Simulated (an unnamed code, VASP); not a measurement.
## Two plane-wave programs on BP

INCAR

```
PREC = Accurate ; ENCUT = 500
EDIFF = 1E-6 ; ISMEAR = 1
SIGMA = 0.05 ; LREAL = F
LASPH = T ; NELM = 120
ALGO = Normal ; ISIF = 2
LWAVE = F ; LCHARG = F
GGA = PE ; NBANDS = 11
GGA_COMPAT = F
```

Contents of KPOINTS:

```
regular mesh
0
Gamma
  8 8 8
```

Contents of POSCAR:

```
BP
1.0
    0.0000000000      2.1554244777      2.1554244777
    2.1554244777      0.0000000000      2.1554244777
    2.1554244777      2.1554244777      0.0000000000
B P
1 1
Direct
    0.0000000000      0.0000000000      0.0000000000
    0.5000000000      0.5000000000      0.5000000000
```

Input for the unnamed code:

```yaml
crystal:
  lattice:
    - [0.0, 2.1554244777, 2.1554244777]
    - [2.1554244777, 0.0, 2.1554244777]
    - [2.1554244777, 2.1554244777, 0.0]
  atoms:
    - { symbol: B, position: [0.0, 0.0, 0.0] }
    - { symbol: P, position: [0.5, 0.5, 0.5] }
kpoints:
  mp_grid: { grid: [8, 8, 8] }
hamiltonian:
  xc: pbe
scf:
  occupations: { method: cold, width: 0.05 }
  n_extra_bands: 4
output:
  forces: true
  stress: true
  eigenvalues: true
```

Alike in both runs: task single point; functional PBE; k mesh 8 × 8 × 8; no spin polarisation.

|  | VASP | unnamed code |
| --- | --- | --- |
| version | VASP 6.6.1 | unnamed code |
| potentials or method | VASP PAW PBE potentials, release 64 (B, P) | plane waves |
| plane-wave cutoff (eV) | 500 | 420 |
| occupations | methfessel-paxton of order 1, width 0.05 eV | cold, width 0.05 eV |
| valence electrons in the cell | 8 | 8 |

The unnamed code gave:

* pressure (GPa): -0.3

**Question.** Which values does VASP return?

**Answer.** Pressure (GPa): -0.4.

Cost of the runs:

|  | unnamed code | VASP |
| --- | --- | --- |
| wall time | 0.41 s | not given |
| run on | 4 threads | 1 core |
| processor | not recorded | Intel Xeon 8259CL |
| launch command | `dft run input.yaml --threads 4 --pin off --max-ram 3686MiB --backend cpu --events-out ev --progress --plain --runs-dir out` | `mpirun -np 1 vasp_std > vasp.out` |

Each run was timed once on a host shared with other jobs, which can slow it. A time includes anything else that the run computed. The unnamed code was a development build.
